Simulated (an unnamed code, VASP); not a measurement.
# K in VASP and in the unnamed code

File INCAR:

```
SYSTEM = K
PREC = Accurate ; ENCUT = 520
EDIFF = 1E-6 ; ISMEAR = 0
SIGMA = 0.1 ; LREAL = .False.
LASPH = .True. ; NELM = 80
ALGO = Fast ; ISIF = 2
LWAVE = .False. ; LCHARG = .False.
GGA = PS ; NBANDS = 16
```

Contents of KPOINTS:

```
regular mesh
0
Gamma
  10 10 6
  0 0 0
```

Contents of POSCAR:

```
K
1.0
    4.4144247520      0.0000000000      0.0000000000
   -0.0015065291      4.4190526552      0.0000000000
   -2.1457294154     -2.1873041691      8.0101231435
K
2
Direct
    0.3688105000      0.6209596000      0.7506401400
    0.6821587684      0.3790404000      0.2493598600
```

Input for the unnamed code:

```yaml
crystal:
  lattice:
    - [4.414424752, 0.0, 0.0]
    - [-0.0015065291, 4.4190526552, 0.0]
    - [-2.1457294154, -2.1873041691, 8.0101231435]
  atoms:
    - { symbol: K, position: [0.3688105, 0.6209596, 0.75064014] }
    - { symbol: K, position: [0.6821587684, 0.3790404, 0.24935986] }
basis:
  ecutwfc: 420
kpoints:
  mp_grid: { grid: [10, 10, 6] }
hamiltonian:
  xc: pbesol
scf:
  occupations: { method: gaussian, width: 0.1 }
output:
  forces: true
  stress: true
  eigenvalues: true
  populations: true
```

Change from the starting cell: one atom moved.

Alike in both runs: task single point; functional PBEsol; k mesh 10 × 10 × 6; occupations gaussian, width 0.1 eV; no spin polarisation.

```csv
,VASP,unnamed code
version,VASP 6.6.1,unnamed code
potentials or method,"VASP PAW PBE potentials, release 64 (K_sv)","scalar-relativistic, plane waves, PAW"
plane-wave cutoff (eV),520,420
valence electrons in the cell,18,18
```

|  | VASP | unnamed code | unnamed code less VASP |
| --- | --- | --- | --- |
| gap on the k mesh at the Fermi level (eV) | none | none | - |
| pressure (GPa) | -0.2 | -0.2 | +0.01 |
| traceless stress, the component that is largest in VASP (GPa) | 0.12 | 0.12 | 0.000 |

VASP's potentials were made for PBE, not for PBEsol. A gap of «none» marks a metal or a gap that the smearing closes.

Cost of the runs:

|  | VASP | unnamed code |
| --- | --- | --- |
| wall time | not given | 65 s |
| run on | 1 core | 1 thread |
| processor | Intel Xeon 8259CL | not recorded |
| launch command | `mpirun -np 1 vasp_std > vasp.out` | `dft run input.yaml --threads 1 --pin off --max-ram 1331MiB --backend cpu --events-out ev --progress --plain --runs-dir out` |

Each time is that of a single run on a host shared with other jobs, which can slow it. A run may also have computed things that aren't shown. The unnamed code was a development build. These times show the scale of the cost.
